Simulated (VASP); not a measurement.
# BP in VASP: further runs

Runs on BP. Level: PBE. Tasks: single point.

All numbers are computed with VASP 6.6.1; they aren't measurements. Logs are shortened: lines on timing, memory, paths and dates and some standing lists are left out, and cuts for length are marked.

## (1) The cell of the first run

The cell holds a slab with vacuum, 2 atoms: a = 3.221 Å, b = 3.221 Å, c = 28.000 Å, α = 90.00°, β = 90.00°, γ = 120.00°.

## (2) Single point, PBE

File INCAR:

```
  PREC = Accurate
  ENCUT = 420
  EDIFF = 1E-6
  ISMEAR = 0
  SIGMA = 0.02
  LREAL = F
  LASPH = T
  NELM = 120
  ALGO = Normal
  ISIF = 2
  LWAVE = F
  LCHARG = F
  LDIPOL = T
  IDIPOL = 3
  DIPOL = 0.5 0.5 0.500
  GGA = PE
  NBANDS = 11
  GGA_COMPAT = F
  NELMDL = -8
```

File KPOINTS:

```
regular mesh
0
Gamma
  12 12 1
```

File POSCAR:

```
BP
1.0
    3.2210000000      0.0000000000      0.0000000000
   -1.6105000000      2.7894678256      0.0000000000
    0.0000000000      0.0000000000     28.0000000000
B P
1 1
Direct
    0.3333333333      0.6666666667      0.5178571429
    0.6666666667      0.3333333333      0.4821428571
```

Potentials or basis: VASP PAW PBE potentials, release 64 (B, P).

Command:

```console
$ cat potpaw_PBE.64/B/POTCAR potpaw_PBE.64/P/POTCAR > POTCAR
$ mpirun -np 1 vasp_std > vasp.out
```

OUTCAR:

```text
PREC = Accurate
   ENCUT = 420
   EDIFF = 1E-6
   ISMEAR = 0
   LREAL = F
   LASPH = T
   NELM = 120
   ISIF = 2
   GGA = PE
   NELMDL = -8

 ion  position               nearest neighbor table
   1  0.333  0.667  0.518-   2 2.11   2 2.11   2 2.11
   2  0.667  0.333  0.482-   1 2.11   1 2.11   1 2.11

  LATTYP: Found a hexagonal cell.
 ALAT       =     3.2210000000
 C/A-ratio  =     8.6929524992

  Lattice vectors:

 A1 = (   3.2210000000,   0.0000000000,   0.0000000000)
 A2 = (  -1.6105000000,   2.7894678256,   0.0000000000)
 A3 = (   0.0000000000,   0.0000000000,  28.0000000000)

Analysis of symmetry for initial positions (statically):
=====================================================================
 Subroutine PRICEL returns:
 Original cell was already a primitive cell.

 Routine SETGRP: Setting up the symmetry group for a
 hexagonal supercell.

 Subroutine GETGRP returns: Found  6 space group operations
 (whereof  6 operations were pure point group operations)
 out of a pool of 24 trial point group operations.

The static configuration has the point symmetry C_3v.

Analysis of symmetry for dynamics (positions and initial velocities):
=====================================================================
 Subroutine PRICEL returns:
 Original cell was already a primitive cell.

 Routine SETGRP: Setting up the symmetry group for a
 hexagonal supercell.

 Subroutine GETGRP returns: Found  6 space group operations
 (whereof  6 operations were pure point group operations)
 out of a pool of 24 trial point group operations.

The dynamic configuration has the point symmetry C_3v.

 Subroutine INISYM returns: Found  6 space group operations
 (whereof  6 operations are pure point group operations),
 and found     1 'primitive' translations

----------------------------------------------------------------------------------------

                                     Primitive cell

  volume of cell :     251.5765

  direct lattice vectors                    reciprocal lattice vectors
     3.221000000  0.000000000  0.000000000     0.310462589  0.179245659  0.000000000
    -1.610500000  2.789467826  0.000000000     0.000000000  0.358491319  0.000000000
     0.000000000  0.000000000 28.000000000     0.000000000  0.000000000  0.035714286

  length of vectors
     3.221000000  3.221000000 28.000000000     0.358491319  0.358491319  0.035714286

  position of ions in fractional coordinates (direct lattice)
     0.333333333  0.666666667  0.517857143
     0.666666667  0.333333333  0.482142857

  ion indices of the primitive-cell ions
   primitive index   ion index
                 1           1
                 2           2

----------------------------------------------------------------------------------------

 KPOINTS: regular mesh

Automatic generation of k-mesh.
 Grid dimensions read from file:
 generate k-points for:   12   12    1

 Generating k-lattice:

  Cartesian coordinates                     Fractional coordinates (reciprocal lattice)
     0.025871882  0.014937138  0.000000000     0.083333333  0.000000000  0.000000000
     0.000000000  0.029874277  0.000000000     0.000000000  0.083333333  0.000000000
     0.000000000  0.000000000  0.035714286     0.000000000  0.000000000  1.000000000

  Length of vectors
     0.029874277  0.029874277  0.035714286

  Shift w.r.t. Gamma in fractional coordinates (k-lattice)
     0.000000000  0.000000000  0.000000000

 Subroutine IBZKPT returns following result:
 ===========================================

 Found     19 irreducible k-points:

 Following reciprocal coordinates:
            Coordinates               Weight
  0.000000  0.000000  0.000000      1.000000
  0.083333 -0.000000  0.000000      6.000000
  0.166667  0.000000  0.000000      6.000000
  0.250000 -0.000000  0.000000      6.000000
  0.333333  0.000000  0.000000      6.000000
  0.416667 -0.000000  0.000000      6.000000
[... 11 lines left out ...]
  0.333333  0.250000  0.000000     12.000000
  0.333333  0.333333  0.000000      2.000000
   k-points           NKPTS =     19   k-points in BZ     NKDIM =     19   number of bands    NBANDS=     11
   number of dos      NEDOS =    301   number of ions     NIONS =      2
   total plane-waves  NPLWV = 110592
   dimension x,y,z NGX =    24 NGY =   24 NGZ =  192
   dimension x,y,z NGXF=    48 NGYF=   48 NGZF=  384
   ions per type =               1   1
   NGX,Y,Z   is equivalent  to a cutoff of  12.39, 12.39, 11.40 a.u.
   NGXF,Y,Z  is equivalent  to a cutoff of  24.77, 24.77, 22.80 a.u.
 SYSTEM =  unknown system
   PREC   = accura    normal or accurate (medium, high low for compatibility)
   ISTART =      0    job   : 0-new  1-cont  2-samecut
   ICHARG =      2    charge: 1-file 2-atom 10-const
   ISPIN  =      1    spin polarized calculation?
   LNONCOLLINEAR =      F non collinear calculations
   LSORBIT =      F    spin-orbit coupling
   LASPH  =      T    aspherical Exc in radial PAW
   ENCUT  =  420.0 eV  30.87 Ry    5.56 a.u.   5.38  5.38 46.79*2*pi/ulx,y,z
   NELM   =    120;   NELMIN=  2; NELMDL= -8     # of ELM steps
   EDIFF  = 0.1E-05   stopping-criterion for ELM
   LREAL  =      F    real-space projection
   EDIFFG = 0.1E-04   stopping-criterion for IOM
   NSW    =      0    number of steps for IOM
   IBRION =     -1    ionic relax: 0-MD 1-quasi-New 2-CG
   NFREE  =      0    steps in history (QN), initial steepest desc. (CG)
   ISIF   =      2    stress and relaxation
   ISYM   =      2    0-nonsym 1-usesym 2-fastsym
   POTIM  = 0.5000    time-step for ionic-motion
   TEBEG  =    0.0;   TEEND  =   0.0 temperature during run
   PSTRESS=    0.0 pullay stress
   NELECT =       8.0000    total number of electrons
   NUPDOWN=      -1.0000    fix difference up-down
   EMIN   =  10.00;   EMAX   =-10.00  energy-range for DOS
   EFERMI =   0.00;   METHOD = LEGACY
   ISMEAR =     0;   SIGMA  =   0.02  broadening in eV -4-tet -1-fermi 0-gaus
   EFERMI_NEDOS =   21; number of points for ismear=-14 and -15
   IALGO  =     38    algorithm
   IMIX   =      4    mixing-type and parameters
     AMIX     =   0.40;   BMIX     =  1.00
     AMIX_MAG =   1.60;   BMIX_MAG =  1.00
  volume/ion in A,a.u.               =     125.79       848.86
  Fermi-wavevector in a.u.,A,eV,Ry     =   0.518658  0.980122  3.660057  0.269007
  Thomas-Fermi vector in A             =   1.535658
   LORBIT       =      0    0 simple, 1 ext, 2 COOP (PROOUT), +10 PAW based schemes
   GGA     = PE    functional components
   LHFCALC =     F    Hartree Fock is set to
   AEXX    =    0.0000 exact exchange contribution
   IVDW    =     0    specifies the selected vdW correction
   LEPSILON=     F    determine dielectric tensor
   LRPA    =     F    only Hartree local field effects (RPA)
 non-spin polarized calculation
 Gauss-broadening in eV      SIGMA  =   0.02
  energy-cutoff  :      420.00
  volume of cell :      251.58
 maximum number of plane-waves:      5001
 NGX is ok and might be reduce to    24
   NGX = 11   NGY = 11   NGZ = 93

 dipolmoment           0.000000      0.000000      0.006974 electrons x Angstroem

 number of electron       7.9999999 magnetization

 dipolmoment           0.000000      0.000000     -0.016432 electrons x Angstroem

 Free energy of the ion-electron system (eV)
  ---------------------------------------------------
  ext. energy  EPLUGINS =         0.00000000
  ---------------------------------------------------
  free energy    TOTEN  =        -9.87543769 eV

  energy without entropy =       -9.87490348  energy(sigma->0) =       -9.87517058

 E-fermi :  -3.1955     XC(G=0):  -1.6663

 val. band max:       -3.1964789142   @ k =   0.4167   0.1667   0.0000
 cond. band min:      -3.1489866503   @ k =   0.4167   0.0833   0.0000
 fundamental gap:      0.0474922639
 Fermi energy:        -3.1955140518

 k-point     1 :       0.0000    0.0000    0.0000
  band No.  band energies     occupation
      1     -15.8569      2.00000
      2      -8.1120      2.00000
      3      -2.7694      0.00000
      4      -2.5254      0.00000
      5      -2.5254      0.00000
      6       0.7805      0.00000
      7       1.0308      0.00000
      8       1.3235      0.00000
      9       1.5665      0.00000
     10       1.7869      0.00000
     11       1.7869      0.00000

 k-point     2 :       0.0833   -0.0000    0.0000
  band No.  band energies     occupation
      1     -15.7469      2.00000
      2      -8.0147      2.00000
      3      -3.2562      1.99998
      4      -2.7619      0.00000
      5      -2.6871      0.00000
      6       0.9126      0.00000
      7       1.1507      0.00000
      8       1.3961      0.00000
      9       1.6315      0.00000
     10       1.7076      0.00000
     11       2.0784      0.00000

 k-point     3 :       0.1667    0.0000    0.0000
  band No.  band energies     occupation
      1     -15.4199      2.00000
      2      -7.7384      2.00000
      3      -4.7603      2.00000
      4      -3.2847      2.00000
      5      -2.4885      0.00000
      6       0.9658      0.00000
      7       1.3125      0.00000
      8       1.5825      0.00000
      9       1.8593      0.00000
     10       2.1031      0.00000
     11       2.7370      0.00000
[... 197 lines left out ...]
 k-point    18 :       0.3333    0.2500    0.0000
  band No.  band energies     occupation
      1     -12.5519      2.00000
      2      -9.8039      2.00000
      3      -7.2664      2.00000
      4      -4.8212      2.00000
      5      -3.0849      0.00000
      6       0.5084      0.00000
      7       2.9334      0.00000
      8       4.1281      0.00000
      9       5.5076      0.00000
     10       5.7505      0.00000
     11       6.0365      0.00000

 k-point    19 :       0.3333    0.3333    0.0000
  band No.  band energies     occupation
      1     -12.2849      2.00000
      2      -9.9183      2.00000
      3      -7.6904      2.00000
      4      -4.5572      2.00000
      5      -3.2150      1.83086
      6       0.2229      0.00000
      7       3.3790      0.00000
      8       4.2259      0.00000
      9       5.9255      0.00000
     10       6.7387      0.00000
     11       6.9584      0.00000

------------------------ aborting loop because EDIFF is reached ----------------------------------------

 vacuum level on the upper side and lower side of the slab       (xc-potential included)        -0.170         0.154

  FORCE on cell =-STRESS in cart. coord.  units (eV):
  Direction    XX          YY          ZZ          XY          YZ          ZX
  --------------------------------------------------------------------------------------
  -------------------------------------------------------------------------------------
  Total       -1.6843181     -1.6843181     -5.3512556      0.0000000      0.0000000      0.0000000
  in kB      -10.7266616    -10.7266616    -34.0797318      0.0000000      0.0000000      0.0000000
  external PRESSURE =     -18.5110183 kB  Pullay stress =       0.0000000 kB

 VOLUME and BASIS-vectors are now :
 -----------------------------------------------------------------------------
  energy-cutoff  :      420.00
  volume of cell :      251.58
      direct lattice vectors                 reciprocal lattice vectors
     3.221000000  0.000000000  0.000000000     0.310462589  0.179245659  0.000000000
    -1.610500000  2.789467826  0.000000000     0.000000000  0.358491319  0.000000000
     0.000000000  0.000000000 28.000000000     0.000000000  0.000000000  0.035714286

 POSITION                                       TOTAL-FORCE (eV/Angst)
 -----------------------------------------------------------------------------------
     -0.00000      1.85965     14.50000        -0.000000      0.000000     -5.347588
      1.61050      0.92982     13.50000         0.000000     -0.000000      5.347588
 -----------------------------------------------------------------------------------
    total drift:                                0.000000      0.000000      0.000189

  FREE ENERGIE OF THE ION-ELECTRON SYSTEM (eV)
  ---------------------------------------------------
  free  energy   TOTEN  =        -9.8754376878 eV

  energy  without entropy=       -9.8749034814  energy(sigma->0) =       -9.87517058

 vacuum level on the upper side and lower side of the slab         0.913         1.244
```

It took 73 s on 1 thread of Intel Xeon 8481C, shared host; peak memory 0.32 GiB.

What came out:

* Free energy: -9.8754 eV
* Largest force: 5.348 eV/Å
* Band gap on the k mesh: zero (bands 4 and 5 overlap by 0.77 eV)

Forces in eV/Å, atoms in the order of the input:
```
B    0.000  0.000 -5.348
P    0.000  0.000  5.348
```

Levels at points of the mesh, in eV from the Fermi level:
| k point | band 1 | band 2 | band 3 | band 4 | band 5 | band 6 | band 7 | band 8 | band 9 |
| --- | --- | --- | --- | --- | --- | --- | --- | --- | --- |
| (0.00, 0.00, 0.00) | -12.66 | -4.92 | 0.43 | 0.67 | 0.67 | 3.98 | 4.23 | 4.52 | 4.76 |
| (0.50, 0.00, 0.00) | -9.76 | -7.03 | -2.12 | -1.46 | -0.10 | 3.52 | 4.94 | 6.59 | 7.28 |

## (3) Single point, PBE

This run uses another cell than the first one.

File INCAR:

```
ALGO = Normal
DIPOL = 0.5 0.5 0.500
EDIFF = 1E-6
ENCUT = 420
GGA = PE
GGA_COMPAT = False
IDIPOL = 3
ISIF = 2
ISMEAR = 0
LASPH = True
LCHARG = False
LDIPOL = True
LREAL = False
LWAVE = False
NBANDS = 11
NELM = 120
NELMDL = -8
PREC = Accurate
SIGMA = 0.02
```

File KPOINTS:

```
k-points
0
Gamma
  12 12 1
```

File POSCAR:

```
BP
1.0
    2.9730000000      0.0000000000      0.0000000000
   -1.4865000000      2.5746935255      0.0000000000
    0.0000000000      0.0000000000     28.0000000000
B P
1 1
Direct
    0.3333333333      0.6666666667      0.5127500000
    0.6666666667      0.3333333333      0.4872500000
```

Potentials or basis: VASP PAW PBE potentials, release 64 (B, P).

Command:

```console
$ cat potpaw_PBE.64/B/POTCAR potpaw_PBE.64/P/POTCAR > POTCAR
$ mpirun -np 1 vasp_std > vasp.out
```

It took 40 s on 1 thread of Intel Xeon 8481C, shared host; peak memory 0.27 GiB.

It converged, with:

```
Free energy            : -10.9133 eV
Largest force          : 2.892 eV/Å
Band gap on the k mesh : 0.02 eV (least direct gap 0.68 eV)
```

Forces in eV/Å, atoms in the order of the input:
```
B    0.000  0.000 -2.892
P    0.000  0.000  2.892
```

Levels at points of the mesh, in eV from the valence-band top:
| k point | band 1 | band 2 | band 3 | band 4 | band 5 | band 6 | band 7 | band 8 | band 9 |
| --- | --- | --- | --- | --- | --- | --- | --- | --- | --- |
| (0.00, 0.00, 0.00) | -14.73 | -5.72 | 0.00 | 0.00 | 0.68 | 3.55 | 3.84 | 4.19 | 4.33 |
| (0.50, 0.00, 0.00) | -10.96 | -8.81 | -2.61 | -2.15 | 0.02 | 3.60 | 6.08 | 7.66 | 8.60 |

Caveat: semilocal functionals underestimate gaps, and a narrow one can read as zero.

The gap in the log of VASP goes by the Fermi energy; the results here count the filled bands.